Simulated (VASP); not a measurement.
A run of VASP 6.6.1 is set up as follows.

Contents of INCAR:

```
PREC = Accurate ; ENCUT = 600
EDIFF = 1E-6 ; ISMEAR = 0
SIGMA = 0.1 ; LREAL = F
LASPH = T ; NELM = 200
ALGO = Normal ; ISIF = 2
LWAVE = F ; LCHARG = F
ISPIN = 2 ; MAGMOM = 0 1
LORBIT = 11 ; GGA = PE
NBANDS = 16 ; GGA_COMPAT = F
```

KPOINTS

```
Automatic mesh
0
Gamma
  8 8 8
```

File POSCAR:

```
BO
1.0
    2.4031053129      0.0000000000      0.0000000000
    0.0000000000      2.4031053129      0.0000000000
    0.0000000000      0.0000000000      2.4031053129
B O
1 1
Direct
    0.5000000000      0.5000000000      0.5000000000
    0.0000000000      0.0000000000      0.0000000000
```

Potentials or basis: VASP PAW PBE potentials, release 64 (B, O).

Command:

```bash
$ cat potpaw_PBE.64/B/POTCAR potpaw_PBE.64/O/POTCAR > POTCAR
$ mpirun -np 1 vasp_std > vasp.out
```

**Question.** Estimate the pressure.

**Answer.** -1.5 GPa.

**Question.** Estimate the net moment.

**Answer.** 0.00 μB per cell.

Run time: the PBE single point behind this (2 atoms in its input) took 17 s on one MPI rank of Intel Xeon 8481C. The host was shared, so the time is rough.
